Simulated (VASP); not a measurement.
**GaGe7 (a cell with a defect): single point with PBE**

The system is GaGe7 (a cell with a defect).

```xyz
8
Lattice="5.7607 0.0000 0.0000 0.0000 5.7607 0.0000 0.0000 0.0000 5.7803" Properties=species:S:1:pos:R:3 pbc="T T T"
Ga   -0.0056   -0.0005    0.0037
Ge   -0.0055    2.8798    2.8937
Ge    2.8747   -0.0007    2.8936
Ge    2.8748    2.8797    0.0034
Ge    1.4252    1.4303    1.4403
Ge    1.4252    4.3294    4.3470
Ge    4.3243    1.4301    4.3469
Ge    4.3243    4.3292    1.4403
```

- Program: VASP 6.6.1
- Task: single point
- Functional: PBE
- Potentials or basis: VASP PAW PBE potentials, release 64 (Ga_d, Ge_d)
- Cutoff: 410 eV
- k mesh: 5 × 5 × 5, shifted
- Occupations: gaussian, width 0.1 eV
- Spin: no spin polarisation
- Dipole correction: no
- Further INCAR settings: ALGO = Normal; EDIFF = 1e-06; NBANDS = 66

```yaml
Pressure: -0.3 GPa
Largest_force: 0.003 eV/Å
```

Forces on the atoms (eV/Å):
```
Ga   0.001  0.000 -0.001
Ge  -0.001  0.000  0.000
Ge   0.000  0.000  0.000
Ge   0.000  0.000  0.000
Ge   0.001  0.001  0.002
Ge   0.002 -0.002 -0.002
Ge  -0.001  0.001 -0.002
Ge  -0.001 -0.001  0.002
```

Levels at points of the mesh, in eV from the Fermi level:
```csv
k point,band 53,band 54,band 55,band 56,band 57,band 58,band 59,band 60
"(0.50, 0.50, 0.50)",-0.60,-0.03,0.00,0.00,0.80,0.81,0.81,1.83
```

It took 9.9 min on 1 thread of Intel Xeon 6975P-C (shared host), peak memory 0.53 GiB.
